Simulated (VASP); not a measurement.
# SrHf2 (P6/mmm) in VASP: single point with PBE

Aim: the single point of SrHf2 with PBE.

Program: VASP 6.6.1. These are calculated values, not measurements. Logs are shortened: lines on timing, memory, paths and dates and some standing lists are left out, and cuts for length are marked.

## 1. The cell of the first run

It takes space group P6/mmm (No. 191, hexagonal). The conventional cell has a = 5.384 Å, b = 5.384 Å, c = 3.298 Å, α = 90.00°, β = 90.00°, γ = 120.00°. Sr (site symmetry 6/mmm) has 2 Sr at 3.30 Å and 12 Hf at 3.52 Å within 4.3 Å. Hf (site symmetry -6m2) has 5 Hf at 3.11 to 3.30 Å and 6 Sr at 3.52 Å within 4.1 Å.

## 2. Single point, PBE

File INCAR:

```
SYSTEM = SrHf2
  PREC = Accurate
  ENCUT = 500
  EDIFF = 1E-6
  ISMEAR = 1
  SIGMA = 0.1
  LREAL = .False.
  LASPH = .True.
  NELM = 120
  ALGO = Normal
  ISIF = 2
  LWAVE = .False.
  LCHARG = .False.
  GGA = PE
  NBANDS = 22
  GGA_COMPAT = .False.
```

File KPOINTS:

```
Automatic mesh
0
Gamma
  12 12 14
  0 0 0
```

File POSCAR:

```
SrHf2
1.0
    5.3840215642      0.0000000000      0.0000000000
   -2.6920107821      4.6626994491      0.0000000000
    0.0000000000      0.0000000000      3.2975577946
Sr Hf
1 2
Direct
    0.0000000000      0.0000000000      0.0000000000
    0.3333333333      0.6666666667      0.5000000000
    0.6666666667      0.3333333333      0.5000000000
```

Potentials or basis: VASP PAW PBE potentials, release 64 (Sr_sv, Hf_pv).

Started as:

```sh
cat potpaw_PBE.64/Sr_sv/POTCAR potpaw_PBE.64/Hf_pv/POTCAR > POTCAR
mpirun -np 1 vasp_std > vasp.out
```

OUTCAR:

```text
SYSTEM = SrHf2
   PREC = Accurate
   ENCUT = 500
   EDIFF = 1E-6
   ISMEAR = 1
   LREAL = .False.
   LASPH = .True.
   NELM = 120
   ISIF = 2
   GGA = PE

 ion  position               nearest neighbor table
   1  0.000  0.000  0.000-   2 3.52   3 3.52   2 3.52   3 3.52   2 3.52   2 3.52   3 3.52   3 3.52
                             3 3.52   3 3.52   2 3.52   2 3.52
   2  0.333  0.667  0.500-   3 3.11   3 3.11   3 3.11   1 3.52   1 3.52   1 3.52   1 3.52   1 3.52
                             1 3.52
   3  0.667  0.333  0.500-   2 3.11   2 3.11   2 3.11   1 3.52   1 3.52   1 3.52   1 3.52   1 3.52
                             1 3.52

  LATTYP: Found a hexagonal cell.
 ALAT       =     5.3840215642
 C/A-ratio  =     0.6124711343

  Lattice vectors:

 A1 = (   5.3840215642,   0.0000000000,   0.0000000000)
 A2 = (  -2.6920107821,   4.6626994491,   0.0000000000)
 A3 = (   0.0000000000,   0.0000000000,   3.2975577946)

Analysis of symmetry for initial positions (statically):
=====================================================================
 Subroutine PRICEL returns:
 Original cell was already a primitive cell.

 Routine SETGRP: Setting up the symmetry group for a
 hexagonal supercell.

 Subroutine GETGRP returns: Found 24 space group operations
 (whereof 24 operations were pure point group operations)
 out of a pool of 24 trial point group operations.

The static configuration has the point symmetry D_6h.

Analysis of symmetry for dynamics (positions and initial velocities):
=====================================================================
 Subroutine PRICEL returns:
 Original cell was already a primitive cell.

 Routine SETGRP: Setting up the symmetry group for a
 hexagonal supercell.

 Subroutine GETGRP returns: Found 24 space group operations
 (whereof 24 operations were pure point group operations)
 out of a pool of 24 trial point group operations.

The dynamic configuration has the point symmetry D_6h.

 Subroutine INISYM returns: Found 24 space group operations
 (whereof 24 operations are pure point group operations),
 and found     1 'primitive' translations

----------------------------------------------------------------------------------------

                                     Primitive cell

  volume of cell :      82.7821

  direct lattice vectors                    reciprocal lattice vectors
     5.384021564  0.000000000  0.000000000     0.185734769  0.107234019  0.000000000
    -2.692010782  4.662699449  0.000000000     0.000000000  0.214468037  0.000000000
     0.000000000  0.000000000  3.297557795     0.000000000  0.000000000  0.303254730

  length of vectors
     5.384021564  5.384021564  3.297557795     0.214468037  0.214468037  0.303254730

  position of ions in fractional coordinates (direct lattice)
     0.000000000  0.000000000  0.000000000
     0.333333333  0.666666667  0.500000000
     0.666666667  0.333333333  0.500000000

  ion indices of the primitive-cell ions
   primitive index   ion index
                 1           1
                 2           2
                 3           3

----------------------------------------------------------------------------------------

 KPOINTS: Automatic mesh

Automatic generation of k-mesh.
 Grid dimensions read from file:
 generate k-points for:   12   12   14

 Generating k-lattice:

  Cartesian coordinates                     Fractional coordinates (reciprocal lattice)
     0.015477897  0.008936168  0.000000000     0.083333333  0.000000000  0.000000000
     0.000000000  0.017872336  0.000000000     0.000000000  0.083333333  0.000000000
     0.000000000  0.000000000  0.021661052     0.000000000  0.000000000  0.071428571

  Length of vectors
     0.017872336  0.017872336  0.021661052

  Shift w.r.t. Gamma in fractional coordinates (k-lattice)
     0.000000000  0.000000000  0.000000000

 Subroutine IBZKPT returns following result:
 ===========================================

 Found    152 irreducible k-points:

 Following reciprocal coordinates:
            Coordinates               Weight
  0.000000  0.000000  0.000000      1.000000
  0.083333  0.000000  0.000000      6.000000
  0.166667  0.000000  0.000000      6.000000
  0.250000  0.000000  0.000000      6.000000
  0.333333  0.000000  0.000000      6.000000
  0.416667  0.000000  0.000000      6.000000
[... 16 lines left out ...]
  0.250000  0.000000  0.071429     12.000000
  0.333333  0.000000  0.071429     12.000000
 [... further k-points ...]
   k-points           NKPTS =    152   k-points in BZ     NKDIM =    152   number of bands    NBANDS=     22
   number of dos      NEDOS =    301   number of ions     NIONS =      3
   total plane-waves  NPLWV =  38400
   dimension x,y,z NGX =    40 NGY =   40 NGZ =   24
   dimension x,y,z NGXF=    80 NGYF=   80 NGZF=   48
   ions per type =               1   2
   NGX,Y,Z   is equivalent  to a cutoff of  12.35, 12.35, 12.10 a.u.
   NGXF,Y,Z  is equivalent  to a cutoff of  24.70, 24.70, 24.20 a.u.
 SYSTEM =  SrHf2
   PREC   = accura    normal or accurate (medium, high low for compatibility)
   ISTART =      0    job   : 0-new  1-cont  2-samecut
   ICHARG =      2    charge: 1-file 2-atom 10-const
   ISPIN  =      1    spin polarized calculation?
   LNONCOLLINEAR =      F non collinear calculations
   LSORBIT =      F    spin-orbit coupling
   LASPH  =      T    aspherical Exc in radial PAW
   ENCUT  =  500.0 eV  36.75 Ry    6.06 a.u.   9.82  9.82  6.01*2*pi/ulx,y,z
   NELM   =    120;   NELMIN=  2; NELMDL= -5     # of ELM steps
   EDIFF  = 0.1E-05   stopping-criterion for ELM
   LREAL  =      F    real-space projection
   EDIFFG = 0.1E-04   stopping-criterion for IOM
   NSW    =      0    number of steps for IOM
   IBRION =     -1    ionic relax: 0-MD 1-quasi-New 2-CG
   NFREE  =      0    steps in history (QN), initial steepest desc. (CG)
   ISIF   =      2    stress and relaxation
   ISYM   =      2    0-nonsym 1-usesym 2-fastsym
   POTIM  = 0.5000    time-step for ionic-motion
   TEBEG  =    0.0;   TEEND  =   0.0 temperature during run
   PSTRESS=    0.0 pullay stress
   NELECT =      30.0000    total number of electrons
   NUPDOWN=      -1.0000    fix difference up-down
   EMIN   =  10.00;   EMAX   =-10.00  energy-range for DOS
   EFERMI =   0.00;   METHOD = LEGACY
   ISMEAR =     1;   SIGMA  =   0.10  broadening in eV -4-tet -1-fermi 0-gaus
   EFERMI_NEDOS =   21; number of points for ismear=-14 and -15
   IALGO  =     38    algorithm
   IMIX   =      4    mixing-type and parameters
     AMIX     =   0.40;   BMIX     =  1.00
     AMIX_MAG =   1.60;   BMIX_MAG =  1.00
  volume/ion in A,a.u.               =      27.59       186.21
  Fermi-wavevector in a.u.,A,eV,Ry     =   1.167176  2.205643 18.535216  1.362300
  Thomas-Fermi vector in A             =   2.303680
   LORBIT       =      0    0 simple, 1 ext, 2 COOP (PROOUT), +10 PAW based schemes
   GGA     = PE    functional components
   LHFCALC =     F    Hartree Fock is set to
   AEXX    =    0.0000 exact exchange contribution
   IVDW    =     0    specifies the selected vdW correction
   LEPSILON=     F    determine dielectric tensor
   LRPA    =     F    only Hartree local field effects (RPA)
 non-spin polarized calculation
 Methfessel and Paxton  Order N= 1 SIGMA  =   0.10
  energy-cutoff  :      500.00
  volume of cell :       82.78
 maximum number of plane-waves:      2130
 NGX is ok and might be reduce to    40

 number of electron      29.9999999 magnetization

 Free energy of the ion-electron system (eV)
  ---------------------------------------------------
  ext. energy  EPLUGINS =         0.00000000
  ---------------------------------------------------
  free energy    TOTEN  =       -19.29381436 eV

  energy without entropy =      -19.29287088  energy(sigma->0) =      -19.29349986

 E-fermi :   3.5424     XC(G=0): -10.1422

 val. band max:        3.5381475048   @ k =   0.1667   0.0833   0.2857
 cond. band min:       3.5425758340   @ k =   0.3333   0.0833   0.4286
 fundamental gap:      0.0044283292
 Fermi energy:         3.5423646114

 k-point     1 :       0.0000    0.0000    0.0000
  band No.  band energies     occupation
      1     -31.0820      2.00000
      2     -27.3014      2.00000
      3     -27.3014      2.00000
      4     -27.0708      2.00000
      5     -27.0027      2.00000
      6     -26.9736      2.00000
[... 14 lines left out ...]
     21       6.2918      0.00000
     22       6.2918      0.00000

 k-point     2 :       0.0833    0.0000    0.0000
  band No.  band energies     occupation
      1     -31.0821      2.00000
      2     -27.3034      2.00000
      3     -27.2974      2.00000
      4     -27.0697      2.00000
      5     -27.0037      2.00000
      6     -26.9775      2.00000
[... 14 lines left out ...]
     21       6.2116      0.00000
     22       6.3720      0.00000

 k-point     3 :       0.1667    0.0000    0.0000
  band No.  band energies     occupation
      1     -31.0824      2.00000
      2     -27.3088      2.00000
      3     -27.2858      2.00000
      4     -27.0667      2.00000
      5     -27.0067      2.00000
      6     -26.9889      2.00000
[... 14 lines left out ...]
     21       6.2708      0.00000
     22       6.5948      0.00000
[... 476 lines left out ...]
 k-point    23 :       0.2500    0.0000    0.0714
  band No.  band energies     occupation
      1     -31.0772      2.00000
      2     -27.3143      2.00000
      3     -27.2660      2.00000
      4     -27.0763      2.00000
      5     -27.0248      2.00000
      6     -27.0055      2.00000
[... 14 lines left out ...]
     21       6.4669      0.00000
     22       6.9007      0.00000

 k-point    24 :       0.3333    0.0000    0.0714
  band No.  band energies     occupation
      1     -31.0777      2.00000
      2     -27.3211      2.00000
      3     -27.2441      2.00000
      4     -27.0706      2.00000
      5     -27.0307      2.00000
      6     -27.0271      2.00000
[... 14 lines left out ...]
     21       6.5115      0.00000
     22       7.1357      0.00000

 [... further k-points ...]

------------------------ aborting loop because EDIFF is reached ----------------------------------------

  FORCE on cell =-STRESS in cart. coord.  units (eV):
  Direction    XX          YY          ZZ          XY          YZ          ZX
  --------------------------------------------------------------------------------------
  -------------------------------------------------------------------------------------
  Total       -0.0444824     -0.0444824     -0.0959539      0.0000000     -0.0000000      0.0000000
  in kB       -0.8609178     -0.8609178     -1.8571060      0.0000000     -0.0000000      0.0000000
  external PRESSURE =      -1.1929806 kB  Pullay stress =       0.0000000 kB

 VOLUME and BASIS-vectors are now :
 -----------------------------------------------------------------------------
  energy-cutoff  :      500.00
  volume of cell :       82.78
      direct lattice vectors                 reciprocal lattice vectors
     5.384021564  0.000000000  0.000000000     0.185734769  0.107234019  0.000000000
    -2.692010782  4.662699449  0.000000000     0.000000000  0.214468037  0.000000000
     0.000000000  0.000000000  3.297557795     0.000000000  0.000000000  0.303254730

 POSITION                                       TOTAL-FORCE (eV/Angst)
 -----------------------------------------------------------------------------------
      0.00000      0.00000      0.00000         0.000000      0.000000      0.000000
     -0.00000      3.10847      1.64878        -0.000000     -0.000000      0.000000
      2.69201      1.55423      1.64878         0.000000      0.000000     -0.000000
 -----------------------------------------------------------------------------------
    total drift:                                0.000000     -0.000000      0.000000

  FREE ENERGIE OF THE ION-ELECTRON SYSTEM (eV)
  ---------------------------------------------------
  free  energy   TOTEN  =       -19.2938143574 eV

  energy  without entropy=      -19.2928708786  energy(sigma->0) =      -19.29349986
```

It took 4.9 min on 1 thread of Intel Xeon 8481C, shared host; peak memory 0.38 GiB.

What came out:

| Quantity | Value |
| --- | --- |
| Free energy | -19.2938 eV |
| Pressure | -0.1 GPa |
| Band gap on the k mesh | zero (bands 15 and 16 overlap by 1.00 eV) |

Stress tensor (GPa, compression positive):
```
-0.09  0.00  0.00
 0.00 -0.09  0.00
 0.00  0.00 -0.19
```

Caveat: spin-orbit coupling is left out, which moves the levels of the heavy elements.
